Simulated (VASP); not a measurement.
# Cs (Pm-3m) in VASP: electric field gradients with PBE

Aim: the electric field gradients of Cs with PBE.

Program: VASP 6.6.1. These are calculated values, not measurements. Logs are shortened: lines on timing, memory, paths and dates and some standing lists are left out, and cuts for length are marked.

## (1) The cell of the first run

Symmetry: Pm-3m, No. 221, cubic system. Conventional cell: a = 5.021 Å, b = 5.021 Å, c = 5.021 Å, α = 90.00°, β = 90.00°, γ = 90.00°.

This isn't the form of Cs at room conditions, which is bcc.

## (2) Electric field gradients, PBE

Input file INCAR:

```
PREC     = Accurate       # precision mode
ENCUT    = 400            # plane-wave cutoff, eV
EDIFF    = 1E-8           # SCF threshold, eV
ISMEAR   = -1             # smearing method
SIGMA    = 0.05           # smearing width, eV
LREAL    = F              # projectors in reciprocal space
LASPH    = T              # aspherical terms in the spheres
NELM     = 120            # most SCF steps
ALGO     = Normal         # electronic algorithm
ISIF     = 2              # what is computed and relaxed
LWAVE    = F              # write WAVECAR
LCHARG   = F              # write CHGCAR
GGA      = PE             # functional
LEFG     = T            
NBANDS   = 10             # bands
GGA_COMPAT= F
```

Input file KPOINTS:

```
Automatic mesh
0
Gamma
  15 15 15
```

Input file POSCAR:

```
Cs
1.0
    5.0212038749      0.0000000000      0.0000000000
    0.0000000000      5.0212038749      0.0000000000
    0.0000000000      0.0000000000      5.0212038749
Cs
1
Direct
    0.0000000000      0.0000000000      0.0000000000
```

Potentials or basis: VASP PAW PBE potentials, release 64 (Cs_sv).

Launch:

```sh
cat potpaw_PBE.64/Cs_sv/POTCAR > POTCAR
mpirun -np 1 vasp_std > vasp.out
```

OUTCAR:

```text
PREC = Accurate
   ENCUT = 400
   EDIFF = 1E-8
   ISMEAR = -1
   LREAL = F
   LASPH = T
   NELM = 120
   ISIF = 2
   GGA = PE

 ion  position               nearest neighbor table
   1  0.000  0.000  0.000-

  LATTYP: Found a simple cubic cell.
 ALAT       =     5.0212038749

  Lattice vectors:

 A1 = (   5.0212038749,   0.0000000000,   0.0000000000)
 A2 = (   0.0000000000,   5.0212038749,   0.0000000000)
 A3 = (   0.0000000000,   0.0000000000,   5.0212038749)

Analysis of symmetry for initial positions (statically):
=====================================================================
 Subroutine PRICEL returns:
 Original cell was already a primitive cell.

 Routine SETGRP: Setting up the symmetry group for a
 simple cubic supercell.

 Subroutine GETGRP returns: Found 48 space group operations
 (whereof 48 operations were pure point group operations)
 out of a pool of 48 trial point group operations.

The static configuration has the point symmetry O_h .

Analysis of symmetry for dynamics (positions and initial velocities):
=====================================================================
 Subroutine PRICEL returns:
 Original cell was already a primitive cell.

 Routine SETGRP: Setting up the symmetry group for a
 simple cubic supercell.

 Subroutine GETGRP returns: Found 48 space group operations
 (whereof 48 operations were pure point group operations)
 out of a pool of 48 trial point group operations.

The dynamic configuration has the point symmetry O_h .

 Subroutine INISYM returns: Found 48 space group operations
 (whereof 48 operations are pure point group operations),
 and found     1 'primitive' translations

----------------------------------------------------------------------------------------

                                     Primitive cell

  volume of cell :     126.5970

  direct lattice vectors                    reciprocal lattice vectors
     5.021203875  0.000000000  0.000000000     0.199155427  0.000000000  0.000000000
     0.000000000  5.021203875  0.000000000     0.000000000  0.199155427  0.000000000
     0.000000000  0.000000000  5.021203875     0.000000000  0.000000000  0.199155427

  length of vectors
     5.021203875  5.021203875  5.021203875     0.199155427  0.199155427  0.199155427

  position of ions in fractional coordinates (direct lattice)
     0.000000000  0.000000000  0.000000000

  ion indices of the primitive-cell ions
   primitive index   ion index
                 1           1

----------------------------------------------------------------------------------------

 KPOINTS: Automatic mesh

Automatic generation of k-mesh.
 Grid dimensions read from file:
 generate k-points for:   15   15   15

 Generating k-lattice:

  Cartesian coordinates                     Fractional coordinates (reciprocal lattice)
     0.013277028  0.000000000  0.000000000     0.066666667  0.000000000  0.000000000
     0.000000000  0.013277028  0.000000000     0.000000000  0.066666667  0.000000000
     0.000000000  0.000000000  0.013277028     0.000000000  0.000000000  0.066666667

  Length of vectors
     0.013277028  0.013277028  0.013277028

  Shift w.r.t. Gamma in fractional coordinates (k-lattice)
     0.000000000  0.000000000  0.000000000

 Subroutine IBZKPT returns following result:
 ===========================================

 Found    120 irreducible k-points:

 Following reciprocal coordinates:
            Coordinates               Weight
  0.000000  0.000000  0.000000      1.000000
  0.066667  0.000000  0.000000      6.000000
  0.133333  0.000000  0.000000      6.000000
  0.200000  0.000000  0.000000      6.000000
  0.266667  0.000000  0.000000      6.000000
  0.333333  0.000000  0.000000      6.000000
[... 16 lines left out ...]
  0.266667  0.200000  0.000000     24.000000
  0.333333  0.200000  0.000000     24.000000
 [... further k-points ...]
   k-points           NKPTS =    120   k-points in BZ     NKDIM =    120   number of bands    NBANDS=     10
   number of dos      NEDOS =    301   number of ions     NIONS =      1
   total plane-waves  NPLWV =  46656
   dimension x,y,z NGX =    36 NGY =   36 NGZ =   36
   dimension x,y,z NGXF=    72 NGYF=   72 NGZF=   72
   ions per type =               1
   NGX,Y,Z   is equivalent  to a cutoff of  11.92, 11.92, 11.92 a.u.
   NGXF,Y,Z  is equivalent  to a cutoff of  23.84, 23.84, 23.84 a.u.
 SYSTEM =  unknown system
   PREC   = accura    normal or accurate (medium, high low for compatibility)
   ISTART =      0    job   : 0-new  1-cont  2-samecut
   ICHARG =      2    charge: 1-file 2-atom 10-const
   ISPIN  =      1    spin polarized calculation?
   LNONCOLLINEAR =      F non collinear calculations
   LSORBIT =      F    spin-orbit coupling
   LASPH  =      T    aspherical Exc in radial PAW
   ENCUT  =  400.0 eV  29.40 Ry    5.42 a.u.   8.19  8.19  8.19*2*pi/ulx,y,z
   NELM   =    120;   NELMIN=  2; NELMDL= -5     # of ELM steps
   EDIFF  = 0.1E-07   stopping-criterion for ELM
   LREAL  =      F    real-space projection
   EDIFFG = 0.1E-06   stopping-criterion for IOM
   NSW    =      0    number of steps for IOM
   IBRION =     -1    ionic relax: 0-MD 1-quasi-New 2-CG
   NFREE  =      0    steps in history (QN), initial steepest desc. (CG)
   ISIF   =      2    stress and relaxation
   ISYM   =      2    0-nonsym 1-usesym 2-fastsym
   POTIM  = 0.5000    time-step for ionic-motion
   TEBEG  =    0.0;   TEEND  =   0.0 temperature during run
   PSTRESS=    0.0 pullay stress
   NELECT =       9.0000    total number of electrons
   NUPDOWN=      -1.0000    fix difference up-down
   EMIN   =  10.00;   EMAX   =-10.00  energy-range for DOS
   EFERMI =   0.00;   METHOD = LEGACY
   ISMEAR =    -1;   SIGMA  =   0.05  broadening in eV -4-tet -1-fermi 0-gaus
   EFERMI_NEDOS =   21; number of points for ismear=-14 and -15
   IALGO  =     38    algorithm
   IMIX   =      4    mixing-type and parameters
     AMIX     =   0.40;   BMIX     =  1.00
     AMIX_MAG =   1.60;   BMIX_MAG =  1.00
  volume/ion in A,a.u.               =     126.60       854.32
  Fermi-wavevector in a.u.,A,eV,Ry     =   0.678184  1.281583  6.257784  0.459934
  Thomas-Fermi vector in A             =   1.756013
   LORBIT       =      0    0 simple, 1 ext, 2 COOP (PROOUT), +10 PAW based schemes
   GGA     = PE    functional components
   LHFCALC =     F    Hartree Fock is set to
   AEXX    =    0.0000 exact exchange contribution
   IVDW    =     0    specifies the selected vdW correction
   LEPSILON=     F    determine dielectric tensor
   LRPA    =     F    only Hartree local field effects (RPA)
 non-spin polarized calculation
  energy-cutoff  :      400.00
  volume of cell :      126.60
 maximum number of plane-waves:      2325
 NGX is ok and might be reduce to    36
   NGX = 17   NGY = 17   NGZ = 17

 number of electron       8.9999996 magnetization

 Free energy of the ion-electron system (eV)
  ---------------------------------------------------
  ext. energy  EPLUGINS =         0.00000000
  ---------------------------------------------------
  free energy    TOTEN  =        -0.76281789 eV

  energy without entropy =       -0.75357490  energy(sigma->0) =       -0.75819639

 E-fermi :   0.2608     XC(G=0):  -5.1595

 val. band max:        0.2450876571   @ k =   0.4000   0.2667   0.0667
 cond. band min:       0.2725239969   @ k =   0.3333   0.3333   0.1333
 fundamental gap:      0.0274363397
 Fermi energy:         0.2607899432

 k-point     1 :       0.0000    0.0000    0.0000
  band No.  band energies     occupation
      1     -23.7993      2.00000
      2     -10.5331      2.00000
      3     -10.5331      2.00000
      4     -10.5331      2.00000
      5      -1.3326      2.00000
      6       1.6026      0.00000
      7       1.6026      0.00000
      8       4.4736      0.00000
      9       4.4736      0.00000
     10       4.4736      0.00000

 k-point     2 :       0.0667    0.0000    0.0000
  band No.  band energies     occupation
      1     -23.7990      2.00000
      2     -10.5402      2.00000
      3     -10.5325      2.00000
      4     -10.5325      2.00000
      5      -1.2968      2.00000
      6       1.6142      0.00000
      7       1.6172      0.00000
      8       4.3112      0.00000
      9       4.3112      0.00000
     10       4.4799      0.00000
[... 274 lines left out ...]
 k-point    24 :       0.3333    0.2000    0.0000
  band No.  band energies     occupation
      1     -23.7923      2.00000
      2     -10.6468      2.00000
      3     -10.5771      2.00000
      4     -10.5181      2.00000
      5      -0.2497      1.99993
      6       1.3623      0.00000
      7       2.0065      0.00000
      8       2.7609      0.00000
      9       3.3908      0.00000
     10       4.0151      0.00000

 [... further k-points ...]

------------------------ aborting loop because EDIFF is reached ----------------------------------------

  FORCE on cell =-STRESS in cart. coord.  units (eV):
  Direction    XX          YY          ZZ          XY          YZ          ZX
  --------------------------------------------------------------------------------------
  -------------------------------------------------------------------------------------
  Total        0.0098295      0.0098295      0.0098295      0.0000000      0.0000000     -0.0000000
  in kB        0.1243989      0.1243989      0.1243989      0.0000000      0.0000000     -0.0000000
  external PRESSURE =       0.1243989 kB  Pullay stress =       0.0000000 kB

 VOLUME and BASIS-vectors are now :
 -----------------------------------------------------------------------------
  energy-cutoff  :      400.00
  volume of cell :      126.60
      direct lattice vectors                 reciprocal lattice vectors
     5.021203875  0.000000000  0.000000000     0.199155427  0.000000000  0.000000000
     0.000000000  5.021203875  0.000000000     0.000000000  0.199155427  0.000000000
     0.000000000  0.000000000  5.021203875     0.000000000  0.000000000  0.199155427

 POSITION                                       TOTAL-FORCE (eV/Angst)
 -----------------------------------------------------------------------------------
      0.00000      0.00000      0.00000         0.000000      0.000000      0.000000
 -----------------------------------------------------------------------------------
    total drift:                                0.000000      0.000000     -0.000000

  FREE ENERGIE OF THE ION-ELECTRON SYSTEM (eV)
  ---------------------------------------------------
  free  energy   TOTEN  =        -0.7628178938 eV

  energy  without entropy=       -0.7535748961  energy(sigma->0) =       -0.75819639

 Electric field gradients (V/A^2)
---------------------------------------------------------------------
 ion       V_xx      V_yy      V_zz      V_xy      V_xz      V_yz
---------------------------------------------------------------------
   1      -0.000    -0.000    -0.000    -0.000    -0.000    -0.000
---------------------------------------------------------------------

 Electric field gradients after diagonalization (V/A^2)
 (convention: |V_zz| > |V_xx| > |V_yy|)
----------------------------------------------------------------------
 ion       V_xx      V_yy      V_zz     asymmetry (V_yy - V_xx)/ V_zz
----------------------------------------------------------------------
   1      -0.000    -0.000    -0.000      -0.136
----------------------------------------------------------------------

           NMR quadrupolar parameters

 Cq : quadrupolar parameter    Cq=e*Q*V_zz/h
 eta: asymmetry parameters     (V_yy - V_xx)/ V_zz
 Q  : nuclear electric quadrupole moment in mb (millibarn)
----------------------------------------------------------------------
 ion       Cq(MHz)       eta       Q (mb)
----------------------------------------------------------------------
   1      -0.000      -0.136       1.000
----------------------------------------------------------------------
```

Wall time 2.5 min (1 thread of Intel Xeon 8481C, shared host); peak memory 0.25 GiB.

Results:

```
Free energy                             : -0.7628 eV
Pressure                                : 0.0 GPa
Band gap on the k mesh                  : zero (an odd number of electrons rules out a gap without spin polarisation)
Largest electric field gradient by atom : under 0.05 V/Å² on every atom
```

Levels at points of the mesh, in eV from the Fermi level:
| k point | band 3 | band 4 | band 5 | band 6 | band 7 | band 8 |
| --- | --- | --- | --- | --- | --- | --- |
| (0.00, 0.00, 0.00) | -10.79 | -10.79 | -1.59 | 1.34 | 1.34 | 4.21 |

Caveat: spin-orbit coupling is left out, which moves the levels of the heavy elements.

The gap in the log of VASP goes by the Fermi energy; the results here count the filled bands.